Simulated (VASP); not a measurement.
## In31P32 (a cell with a defect): single point with PBEsol

In31P32 (a cell with a defect):

```
In P
1.0
    11.75602    0.00000    0.00000
     0.00000   11.75602    0.00000
     0.00000    0.00000   11.75602
In P
31 32
Direct
  0.99981 0.00003 0.00020
  0.99985 0.00000 0.50014
  0.99984 0.49991 0.00015
  0.99980 0.50005 0.50017
  0.49988 0.00007 0.00013
  0.49980 0.99998 0.50018
  0.49985 0.50004 0.00016
  0.25061 0.25068 0.00044
  0.25528 0.25546 0.50380
  0.25057 0.74927 0.99986
  0.25526 0.74456 0.49656
  0.74913 0.25068 0.99987
  0.74443 0.25547 0.49644
  0.74915 0.74929 0.00044
  0.74447 0.74459 0.50378
  0.25060 0.00030 0.25085
  0.25060 0.99969 0.74942
  0.25526 0.50356 0.25548
  0.25524 0.49629 0.74472
  0.74915 0.99975 0.25089
  0.74910 0.00034 0.74935
  0.74440 0.49624 0.25555
  0.74452 0.50355 0.74478
  0.00017 0.25074 0.25089
  0.99962 0.25068 0.74945
  0.99956 0.74926 0.25090
  0.00021 0.74935 0.74946
  0.50359 0.25547 0.25567
  0.49617 0.25553 0.74470
  0.49635 0.74461 0.25556
  0.50348 0.74455 0.74482
  0.12491 0.12511 0.12522
  0.12590 0.12603 0.62486
  0.12587 0.62475 0.12618
  0.12612 0.62481 0.62495
  0.62456 0.12608 0.12622
  0.62455 0.12641 0.62486
  0.62465 0.62479 0.12644
  0.61304 0.61318 0.61335
  0.37516 0.37519 0.12648
  0.38681 0.38710 0.61316
  0.37517 0.87400 0.12618
  0.37509 0.87365 0.62497
  0.87383 0.37527 0.12616
  0.87357 0.37521 0.62491
  0.87479 0.87498 0.12526
  0.87382 0.87402 0.62486
  0.37509 0.12635 0.37542
  0.37515 0.12609 0.87407
  0.38669 0.61318 0.38695
  0.37502 0.62475 0.87386
  0.87385 0.12609 0.37543
  0.87476 0.12509 0.87507
  0.87350 0.62477 0.37535
  0.87384 0.62480 0.87411
  0.12616 0.37532 0.37544
  0.12587 0.37529 0.87416
  0.12592 0.87399 0.37544
  0.12491 0.87506 0.87516
  0.61283 0.38715 0.38723
  0.62461 0.37528 0.87386
  0.62464 0.87376 0.37544
  0.62457 0.87404 0.87411
```

```
Program                : VASP 6.6.1
Task                   : single point
Functional             : PBEsol
Potentials or basis    : VASP PAW PBE potentials, release 64 (In_d, P)
Cutoff                 : 400 eV
k mesh                 : 1 × 1 × 1
Occupations            : fermi-dirac, width 0.05 eV
Spin                   : no spin polarisation
Dipole correction      : no
Charge                 : 1
Further INCAR settings : LREAL = Auto; ALGO = Normal; EDIFF = 1e-06; NBANDS = 318; NELECT = 562.0
```

The largest force is 0.016 eV/Å.

Forces on the atoms (eV/Å):
```
In  -0.001  0.004  0.000
In   0.001  0.001  0.000
In  -0.001  0.012  0.000
In   0.001  0.002  0.000
In  -0.003  0.000  0.002
In   0.000  0.002  0.001
In  -0.002  0.000  0.001
In   0.003  0.007  0.002
In   0.006  0.008  0.009
In   0.002  0.002  0.000
In   0.005 -0.003 -0.008
In  -0.005  0.007 -0.004
In  -0.007  0.007 -0.006
In  -0.004  0.001  0.002
In  -0.006 -0.003  0.007
In   0.003  0.004  0.004
In   0.002  0.001 -0.002
In   0.006  0.011  0.007
In   0.003 -0.002 -0.005
In  -0.005 -0.001  0.004
In  -0.005  0.004 -0.003
In  -0.004  0.000  0.005
In  -0.007  0.013 -0.006
In   0.003  0.006  0.005
In  -0.004  0.005 -0.003
In  -0.002  0.000  0.003
In  -0.001  0.001 -0.003
In   0.006  0.006  0.006
In  -0.005  0.007 -0.006
In  -0.012 -0.003  0.004
In   0.007 -0.003 -0.005
P    0.000 -0.003  0.001
P    0.003  0.001 -0.001
P    0.000 -0.005 -0.001
P    0.002 -0.003  0.001
P    0.001  0.000  0.002
P    0.003 -0.003  0.003
P    0.003 -0.002  0.000
P   -0.005 -0.010 -0.006
P   -0.002 -0.002 -0.002
P    0.005  0.001 -0.007
P    0.001 -0.004  0.000
P    0.000 -0.001  0.000
P   -0.003 -0.003  0.004
P    0.001 -0.004  0.002
P    0.000 -0.004  0.000
P    0.001 -0.004  0.001
P   -0.001 -0.001 -0.003
P    0.001  0.000 -0.002
P    0.007 -0.007  0.005
P    0.001 -0.001 -0.002
P   -0.002  0.000  0.000
P    0.001 -0.003  0.001
P    0.000 -0.002 -0.002
P    0.001 -0.006  0.001
P   -0.002 -0.005 -0.003
P    0.004 -0.004 -0.004
P    0.000 -0.003 -0.001
P    0.001 -0.006 -0.001
P   -0.004 -0.001  0.003
P    0.002 -0.005  0.001
P    0.002 -0.002 -0.002
P    0.002 -0.004 -0.001
```

Levels at points of the mesh, in eV from the Fermi level:
```tsv
k point	band 276	band 277	band 278	band 279	band 280	band 281	band 282	band 283	band 284	band 285
(0.00, 0.00, 0.00)	-0.93	-0.93	-0.49	-0.48	-0.48	0.03	0.03	0.04	0.58	1.32
```

It took 19 min on 1 thread of Intel Xeon 8259CL, with other jobs on the host, peak memory 1 GiB.

Caveat: the k points lie up to 0.53 Å⁻¹ apart; the cell carries a net charge on a neutralising background, which shifts energy and pressure; the cell is charged against a uniform background, so pressure and absolute levels hang on convention; the PAW data sets were made with another functional, which shifts forces and pressure a little; spin-orbit coupling is left out, which moves the levels of the heavy elements.
